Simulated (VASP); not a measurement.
Wanted: the native input for a VASP 6.6.1 run.

```
Task                   : single point
Functional             : PBE
Dispersion             : D3(BJ)
Potentials or basis    : VASP PAW PBE potentials, release 64 (Si, C)
Cutoff                 : 520 eV
k mesh                 : 2 × 2 × 2
Occupations            : gaussian, width 0.02 eV
Spin                   : collinear spin, zero start
Starting moments       : [0.0, 0.0, 0.0, 0.0, 0.0, 0.0, 0.0, 0.0, 0.0, 0.0, 0.0, 0.0, 0.0, 0.0, 0.0, 0.0, 0.0] μB
Dipole correction      : no
Further INCAR settings : ALGO = Normal; EDIFF = 1e-06; NBANDS = 52
```

The structure of Si16C (a cell with a defect) lies in POSCAR:

```
Si16C
1.0
    0.0000000000      5.4300000000      5.4300000000
    5.4300000000      0.0000000000      5.4300000000
    5.4300000000      5.4300000000      0.0000000000
Si C
16 1
Direct
    0.0086164825     -0.0234192449      0.0105415285
    0.1446309392      0.1039104972      0.1202907919
   -0.0199450276      0.0612262431      0.4795164825
    0.1381773481      0.1114911602      0.6379418048
    0.0490749540      0.4708959484     -0.0010053407
    0.1466082873      0.6035848987      0.1368802947
    0.0047962247      0.4865415285      0.5048380295
    0.0703667587      0.7037813076      0.5696967772
    0.5185255064     -0.0319264273      0.0179069061
    0.6351548803      0.1087121547      0.1351611418
    0.5107976059     -0.0238425414      0.5086005525
    0.6208695212      0.1038185083      0.6439954880
    0.5201277164      0.4826693370      0.0203597606
    0.6526631676      0.5932243094      0.1519348066
    0.4996254144      0.4709567219      0.5478977901
    0.6368862799      0.6031435543      0.6468080110
    0.2326757827      0.5647901473      0.7317848066
```

The input as run:

INCAR

```
ALGO = Normal ; EDIFF = 1E-6
ENCUT = 520 ; GGA = PE
GGA_COMPAT = F ; ISIF = 2
ISMEAR = 0 ; ISPIN = 2
IVDW = 12 ; LASPH = T
LCHARG = F ; LORBIT = 11
LREAL = F ; LWAVE = F
MAGMOM = 0 0 0 0 0 0 0 0 0 0 0 0 0 0 0 0 0 ; NBANDS = 52
NELM = 200 ; PREC = Accurate
SIGMA = 0.02
```

KPOINTS

```
k-points
0
Gamma
  2 2 2
```

Potentials or basis: VASP PAW PBE potentials, release 64 (Si, C).

Run with:

```console
$ cat potpaw_PBE.64/Si/POTCAR potpaw_PBE.64/C/POTCAR > POTCAR
$ mpirun -np 1 vasp_std > vasp.out
```

Results of the run:

The pressure is 1.5 GPa. The largest force is 0.028 eV/Å and the band gap on the k mesh is zero (filled and empty bands overlap). The net moment is 0.00 μB per cell and the valence electrons inside the program's atomic spheres are Si 1.70, 1.71, 1.73, 1.69, 1.67, 1.65 (each value once); C 2.49. The dispersion energy per atom is -0.313 eV.

Caveat: the k points lie up to 0.50 Å⁻¹ apart, too coarse for converged energies and pressures of a metal.

Wall time 12 min on 1 thread of AMD EPYC 7R13 (shared host), peak memory 0.74 GiB.
